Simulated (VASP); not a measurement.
# Zr in VASP: single point with PBEsol+D4

Aim: the single point of Zr with PBEsol+D4.

Program: VASP 6.6.1. These are calculated values, not measurements. Logs are shortened: lines on timing, memory, paths and dates and some standing lists are left out, and cuts for length are marked.

## Step 1: The cell of the first run

The cell holds a slab with vacuum, 3 atoms: a = 3.250 Å, b = 3.250 Å, c = 33.351 Å, α = 90.00°, β = 90.00°, γ = 120.00°.

## Step 2: Single point, PBEsol+D4

Contents of INCAR:

```
PREC = Accurate ; ENCUT = 400
EDIFF = 1E-6 ; ISMEAR = 1
SIGMA = 0.1 ; LREAL = F
LASPH = T ; NELM = 120
ALGO = Normal ; ISIF = 2
LWAVE = F ; LCHARG = T
LDIPOL = T ; IDIPOL = 3
DIPOL = 0.5 0.5 0.402 ; GGA = PS
IVDW = 13 ; LELF = T
LVHAR = T ; LVACPOTAV = T
NBANDS = 25 ; GGA_COMPAT = F
NELMDL = -8
```

Contents of KPOINTS:

```
Automatic mesh
0
Gamma
  12 12 1
```

Contents of POSCAR:

```
Zr
1.0
    3.2499138488      0.0000000000      0.0000000000
   -1.6249569244      2.8145079532      0.0000000000
    0.0000000000      0.0000000000     33.3512758847
Zr
3
Direct
    0.3333333333      0.6666666667      0.3298224643
    0.6666666667      0.3333333333      0.4004445163
    0.3333333333      0.6666666667      0.4758856692
```

Potentials or basis: VASP PAW PBE potentials, release 64 (Zr_sv).

Run with:

```bash
cat potpaw_PBE.64/Zr_sv/POTCAR > POTCAR
mpirun -np 1 vasp_std > vasp.out
```

OUTCAR:

```text
PREC = Accurate
   ENCUT = 400
   EDIFF = 1E-6
   ISMEAR = 1
   LREAL = F
   LASPH = T
   NELM = 120
   ISIF = 2
   GGA = PS
   IVDW = 13
   NELMDL = -8

 ion  position               nearest neighbor table
   1  0.333  0.667  0.330-   2 3.01   2 3.01   2 3.01
   2  0.667  0.333  0.400-   1 3.01   1 3.01   1 3.01   3 3.14   3 3.14   3 3.14
   3  0.333  0.667  0.476-   2 3.14   2 3.14   2 3.14

  LATTYP: Found a hexagonal cell.
 ALAT       =     3.2499138488
 C/A-ratio  =    10.2622030726

  Lattice vectors:

 A1 = (   3.2499138488,   0.0000000000,   0.0000000000)
 A2 = (  -1.6249569244,   2.8145079532,   0.0000000000)
 A3 = (   0.0000000000,   0.0000000000,  33.3512758847)

Analysis of symmetry for initial positions (statically):
=====================================================================
 Subroutine PRICEL returns:
 Original cell was already a primitive cell.

 Routine SETGRP: Setting up the symmetry group for a
 hexagonal supercell.

 Subroutine GETGRP returns: Found  6 space group operations
 (whereof  6 operations were pure point group operations)
 out of a pool of 24 trial point group operations.

The static configuration has the point symmetry C_3v.

Analysis of symmetry for dynamics (positions and initial velocities):
=====================================================================
 Subroutine PRICEL returns:
 Original cell was already a primitive cell.

 Routine SETGRP: Setting up the symmetry group for a
 hexagonal supercell.

 Subroutine GETGRP returns: Found  6 space group operations
 (whereof  6 operations were pure point group operations)
 out of a pool of 24 trial point group operations.

The dynamic configuration has the point symmetry C_3v.

 Subroutine INISYM returns: Found  6 space group operations
 (whereof  6 operations are pure point group operations),
 and found     1 'primitive' translations

----------------------------------------------------------------------------------------

                                     Primitive cell

  volume of cell :     305.0611

  direct lattice vectors                    reciprocal lattice vectors
     3.249913849  0.000000000  0.000000000     0.307700464  0.177650946  0.000000000
    -1.624956924  2.814507953  0.000000000     0.000000000  0.355301892  0.000000000
     0.000000000  0.000000000 33.351275885     0.000000000  0.000000000  0.029983860

  length of vectors
[... 84 lines left out ...]
   ISIF   =      2    stress and relaxation
   ISYM   =      2    0-nonsym 1-usesym 2-fastsym
   POTIM  = 0.5000    time-step for ionic-motion
   TEBEG  =    0.0;   TEEND  =   0.0 temperature during run
   PSTRESS=    0.0 pullay stress
   NELECT =      36.0000    total number of electrons
   NUPDOWN=      -1.0000    fix difference up-down
   EMIN   =  10.00;   EMAX   =-10.00  energy-range for DOS
   EFERMI =   0.00;   METHOD = LEGACY
   ISMEAR =     1;   SIGMA  =   0.10  broadening in eV -4-tet -1-fermi 0-gaus
   EFERMI_NEDOS =   21; number of points for ismear=-14 and -15
   IALGO  =     38    algorithm
   IMIX   =      4    mixing-type and parameters
     AMIX     =   0.40;   BMIX     =  1.00
     AMIX_MAG =   1.60;   BMIX_MAG =  1.00
  volume/ion in A,a.u.               =     101.69       686.22
  Fermi-wavevector in a.u.,A,eV,Ry     =   0.802996  1.517442  8.773073  0.644803
  Thomas-Fermi vector in A             =   1.910780
   LORBIT       =      0    0 simple, 1 ext, 2 COOP (PROOUT), +10 PAW based schemes
   GGA     = PS    functional components
   LHFCALC =     F    Hartree Fock is set to
   AEXX    =    0.0000 exact exchange contribution
   IVDW    =    13    specifies the selected vdW correction
   LEPSILON=     F    determine dielectric tensor
   LRPA    =     F    only Hartree local field effects (RPA)
 non-spin polarized calculation
 Methfessel and Paxton  Order N= 1 SIGMA  =   0.10
  energy-cutoff  :      400.00
  volume of cell :      305.06
 maximum number of plane-waves:      5577
 NGX is ok and might be reduce to    24

 dipolmoment           0.000000      0.000000      0.015483 electrons x Angstroem

 number of electron      36.0000000 magnetization

 dipolmoment           0.000000      0.000000     -0.005504 electrons x Angstroem

 Free energy of the ion-electron system (eV)
  ---------------------------------------------------
  ext. energy  EPLUGINS =         0.00000000
  ---------------------------------------------------
  free energy    TOTEN  =       -25.20380849 eV

  energy without entropy =      -25.20258443  energy(sigma->0) =      -25.20340047

 E-fermi :  -1.1860     XC(G=0):  -3.1608

 val. band max:       -1.1898449250   @ k =   0.0833  -0.0000   0.0000
 cond. band min:      -1.1811135124   @ k =   0.2500   0.0000   0.0000
 fundamental gap:      0.0087314126
 Fermi energy:        -1.1859961376

 k-point     1 :       0.0000    0.0000    0.0000
  band No.  band energies     occupation
      1     -50.0320      2.00000
      2     -49.9715      2.00000
      3     -49.4775      2.00000
      4     -28.3986      2.00000
      5     -28.1480      2.00000
      6     -27.6987      2.00000
[... 521 lines left out ...]
     24       2.2188      0.00000
     25       2.6058      0.00000

------------------------ aborting loop because EDIFF is reached ----------------------------------------

 vacuum level on the upper side and lower side of the slab       (xc-potential included)        -0.216        -0.136

  DFT-D4 for vdW energy calculation

  Edisp (eV):   -0.22794

  FORCE on cell =-STRESS in cart. coord.  units (eV):
  Direction    XX          YY          ZZ          XY          YZ          ZX
  --------------------------------------------------------------------------------------
  -------------------------------------------------------------------------------------
  Total      -3.63316    -3.63316    -0.33773     0.00000     0.00000     0.00000
  in kB     -19.08130   -19.08130    -1.77376     0.00000     0.00000     0.00000
  external pressure =      -13.31 kB  Pullay stress =        0.00 kB

 VOLUME and BASIS-vectors are now :
 -----------------------------------------------------------------------------
  energy-cutoff  :      400.00
  volume of cell :      305.06
      direct lattice vectors                 reciprocal lattice vectors
     3.249913849  0.000000000  0.000000000     0.307700464  0.177650946  0.000000000
    -1.624956924  2.814507953  0.000000000     0.000000000  0.355301892  0.000000000
     0.000000000  0.000000000 33.351275885     0.000000000  0.000000000  0.029983860

 POSITION                                       TOTAL-FORCE (eV/Angst)
 -----------------------------------------------------------------------------------
     -0.00000      1.87634     11.00000        -0.000000      0.000000     -0.222177
      1.62496      0.93817     13.35534         0.000000     -0.000000      0.516785
     -0.00000      1.87634     15.87139        -0.000000     -0.000000     -0.294608
 -----------------------------------------------------------------------------------
    total drift:                                0.000000     -0.000000     -0.000015

  FREE ENERGIE OF THE ION-ELECTRON SYSTEM (eV)
  ---------------------------------------------------
  free  energy   TOTEN  =       -25.4317476681 eV

  energy  without entropy=      -25.4305236113  energy(sigma->0) =      -25.43133965

 vacuum level on the upper side and lower side of the slab         3.011         3.120
```

stdout:

```text
POSCAR found type information on POSCAR Zr
 POSCAR found :  1 types and       3 ions
 scaLAPACK will be used
 -----------------------------------------------------------------------------
|                                                                             |
|                                                                             |
|     You enforced a specific xc type in the INCAR file but a different       |
|     I HOPE YOU KNOW WHAT YOU ARE DOING!                                     |
|                                                                             |
 -----------------------------------------------------------------------------

 LDA part: xc-table for (Slater+PW92), standard interpolation
 POSCAR, INCAR and KPOINTS ok, starting setup
 FFT: planning ... GRIDC
 FFT: planning ... GRID_SOFT
 FFT: planning ... GRID
 WAVECAR not read
 entering main loop
```

Run time: 2.6 min. Hardware: 1 thread of Intel Xeon 8481C, shared host; peak memory 0.35 GiB.

Results:

```
Free energy                     : -25.4317 eV
Largest force                   : 0.517 eV/Å
Band gap on the k mesh          : zero (bands 18 and 19 overlap by 1.09 eV)
Dispersion energy per atom      : -0.076 eV
Work function of the upper face : 4.20 eV
Work function of the lower face : 4.31 eV
```

Forces in eV/Å, atoms in the order of the input:
```
Zr   0.000  0.000 -0.222
Zr   0.000  0.000  0.517
Zr   0.000  0.000 -0.295
```

Caveat: the PAW data sets were made with another functional, which shifts forces and pressure a little.
